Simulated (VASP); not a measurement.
Write the native input for VASP 6.6.1 that does the following.

- Task: single point
- Functional: PBE
- Potentials or basis: VASP PAW PBE potentials, release 64 (Si)
- Cutoff: 520 eV
- k mesh: 2 × 2 × 2
- Occupations: gaussian, width 0.05 eV
- Spin: no spin polarisation
- Dipole correction: no
- Further INCAR settings: LREAL = Auto; ALGO = Normal; EDIFF = 1e-06; NBANDS = 48

The structure of Si (a cell with a defect) lies in POSCAR:

```
Si
1.0
    0.0000000000      5.4300000000      5.4300000000
    5.4300000000      0.0000000000      5.4300000000
    5.4300000000      5.4300000000      0.0000000000
Si
17
Direct
   -0.0085183190      0.0261055817     -0.0087126170
    0.1229697862      0.1344302285      0.1227569838
    0.0179165463     -0.0058818611      0.4940997580
    0.1229283682      0.1344917695      0.6200291869
    0.0016697352      0.5067529800      0.0016814992
    0.1158880595      0.6527404558      0.1157494200
    0.0015886486      0.5067855444      0.4900319074
    0.1639323986      0.6198470800      0.6082995658
    0.4943145393     -0.0058159891      0.0176964448
    0.6202518698      0.1345457001      0.1226835868
    0.4942483239     -0.0057387212      0.4939729704
    0.6503420948      0.0496125528      0.6501138313
    0.4901827264      0.5068086101      0.0015075316
    0.6083594417      0.6199923907      0.1640843384
    0.5229682271      0.4307705546      0.5230919762
    0.6080469244      0.6201336888      0.6076296201
    0.7891665190      0.6320958843      0.7893126564
```

These files were run (other wordings do the same):

INCAR

```
SYSTEM = Si
ALGO = Normal
EDIFF = 1E-6
ENCUT = 520
GGA = PE
ISIF = 2
ISMEAR = 0
LASPH = .TRUE.
LCHARG = .TRUE.
LELF = .TRUE.
LREAL = Auto
LVHAR = .TRUE.
LWAVE = .FALSE.
NBANDS = 48
NELM = 80
PREC = Accurate
SIGMA = 0.05
```

KPOINTS

```
k-points
0
G
  2 2 2
  0 0 0
```

Potentials or basis: VASP PAW PBE potentials, release 64 (Si).

The run is started by

```sh
$ cat potpaw_PBE.64/Si/POTCAR > POTCAR
$ mpirun -np 1 vasp_std > vasp.out
```

It gave:

```yaml
Pressure: 4.4 GPa
Largest_force: 0.046 eV/Å
Band_gap_on_the_k_mesh: zero (band 34 reaches 6.79 eV, above the bottom of band 35 at 6.72 eV)
```

Caveat: the k points lie up to 0.50 Å⁻¹ apart.

Run time: 5.2 min on 1 thread of Intel Xeon 6975P-C, on a shared host, peak memory 0.48 GiB.
